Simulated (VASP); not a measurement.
Here is a VASP 6.6.1 calculation.

INCAR

```
ALGO = Normal
EDIFF = 1E-6
ENCUT = 520
GGA = PE
GGA_COMPAT = False
ISIF = 2
ISMEAR = -1
LASPH = True
LCHARG = True
LELF = True
LREAL = False
LVHAR = True
LWAVE = False
NBANDS = 81
NELECT = 128.0
NELM = 120
PREC = Accurate
SIGMA = 0.01
```

KPOINTS

```
k-points
0
Gamma
  1 1 1
```

POSCAR

```
Si11N16
1.0
    7.6633883300      0.0000000000      0.0000000000
   -3.8316941700      6.6366889800      0.0000000000
    0.0000000000      0.0000000000      5.8522780000
Si N
11 16
Direct
    0.2286758600      0.8248785740      0.3787550266
    0.3943738977      0.2281563214      0.1253057489
    0.8171985080      0.5916813948      0.1262207160
    0.1815286988      0.3921000184      0.3730437250
    0.5900687743      0.7709043039      0.3768126703
    0.7676798795      0.1814440874      0.1263260402
    0.2283668996      0.8255500969      0.8699271582
    0.8251556822      0.5938597769      0.6259622113
    0.1854045957      0.4003229262      0.8801282158
    0.5884881809      0.7677200530      0.8763798754
    0.7805157058      0.1861630714      0.6276997528
    0.3311225539      0.6606134182      0.3716193859
    0.6598242347      0.3322228317      0.1294196319
    0.9621319165      0.6794079224      0.3691233175
    0.3054480239      0.9611648837      0.1231735088
    0.6708240453      0.7102741806      0.1276819325
    0.3095070083      0.2755032406      0.3617432862
    0.0250993864      0.3447851456      0.1248619246
    0.7081710378      0.0353444289      0.3754260749
    0.3309810678      0.6654427260      0.8792464505
    0.7049373692      0.3490964506      0.6270060866
    0.9613467032      0.6810819988      0.8825651030
    0.2817211091      0.9353276171      0.6244366305
    0.6746461017      0.7133380159      0.6256209736
    0.3438656080      0.3178745393      0.8942670374
    0.0453454649      0.3184550397      0.6285758338
    0.7083421160      0.0337456203      0.8782253086
```

Potentials or basis: VASP PAW PBE potentials, release 64 (Si, N).

Launch:

```sh
$ cat potpaw_PBE.64/Si/POTCAR potpaw_PBE.64/N/POTCAR > POTCAR
$ mpirun -np 1 vasp_gam > vasp.out
```

(1) What does it give for the largest force?

## Answers

(1) 0.045 eV/Å.

Caveat: the k points lie up to 1.07 Å⁻¹ apart, too coarse for converged energies, forces and pressures; the cell carries a net charge on a neutralising background, which shifts energy and pressure.

Run time: the PBE single point behind this (27 atoms in its input) took 1.7 min on one MPI rank of AMD EPYC 7R13. The host was shared with other jobs, which can slow a run.
